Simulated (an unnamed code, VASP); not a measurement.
**SiB6: VASP beside the unnamed code**

Contents of INCAR:

```
PREC = Accurate
ENCUT = 420
EDIFF = 1E-8
ISMEAR = 0
SIGMA = 0.005
LREAL = False
LASPH = True
NELM = 120
ALGO = Normal
ISIF = 2
LWAVE = False
LCHARG = False
GGA = PE
LEFG = True
NBANDS = 20
GGA_COMPAT = False
```

File KPOINTS:

```
regular mesh
0
Gamma
  7 7 7
```

POSCAR

```
SiB6
1.0
    4.1300000000      0.0000000000      0.0000000000
    0.0000000000      4.1300000000      0.0000000000
    0.0000000000      0.0000000000      4.1300000000
Si B
1 6
Direct
    0.0000000000      0.0000000000      0.0000000000
    0.2100000000      0.5000000000      0.5000000000
    0.5000000000      0.2100000000      0.5000000000
    0.7900000000      0.5000000000      0.5000000000
    0.5000000000      0.7900000000      0.5000000000
    0.5000000000      0.5000000000      0.2100000000
    0.5000000000      0.5000000000      0.7900000000
```

Input for the unnamed code:

```yaml
crystal:
  lattice:
    - [4.13, 0.0, 0.0]
    - [0.0, 4.13, 0.0]
    - [0.0, 0.0, 4.13]
  atoms:
    - { symbol: Si, position: [0.0, 0.0, 0.0] }
    - { symbol: B, position: [0.21, 0.5, 0.5] }
    - { symbol: B, position: [0.5, 0.21, 0.5] }
    - { symbol: B, position: [0.79, 0.5, 0.5] }
    - { symbol: B, position: [0.5, 0.79, 0.5] }
    - { symbol: B, position: [0.5, 0.5, 0.21] }
    - { symbol: B, position: [0.5, 0.5, 0.79] }
kpoints:
  mp_grid: { grid: [7, 7, 7] }
scf:
  occupations: { method: gaussian, width: 0.005 }
hamiltonian:
  xc: pbe
  pseudopotentials: { kind: paw }
output:
  forces: true
  stress: true
  populations: true
  efg: { quadrupole_moments_barn: { B: 0.04059 }, contact_densities: true }
```

Alike in both runs: task electric field gradients; functional PBE; k mesh 7 × 7 × 7; occupations gaussian, width 0.005 eV; no spin polarisation.

|  | VASP | unnamed code |
| --- | --- | --- |
| version | VASP 6.6.1 | unnamed code |
| potentials or method | VASP PAW PBE potentials, release 64 (Si, B) | plane-wave PAW, scalar-relativistic |
| plane-wave cutoff (eV) | 420 | 420 |
| valence electrons in the cell | 22 | 22 |

|  | VASP | unnamed code | unnamed code less VASP |
| --- | --- | --- | --- |
| gap on the k mesh at the Fermi level (eV) | 0.50 | 0.50 | 0.000 |
| rms of the force components (eV/Å) | 1.449 | 1.425 | -0.0248 |
| size of Vzz on the site where it differs most (V/Å²) | 15.1 | 12.3 | -2.83 |

Atom by atom the forces differ by 0.025 eV/Å (rms over components). The functional is the same, so the differences come from potentials, cutoffs and numerics.

Run times:

- unnamed code: 3.5 s of wall time on 1 thread of an Arm Neoverse V1, started by `dft run input.yaml --threads 1 --pin off --max-ram 3072MiB --backend cpu --events-out ev --progress --plain --runs-dir out`.

Each time is that of a single run on a host shared with other jobs, which can slow it. A run may also have computed things that aren't shown. The unnamed code was a development build.
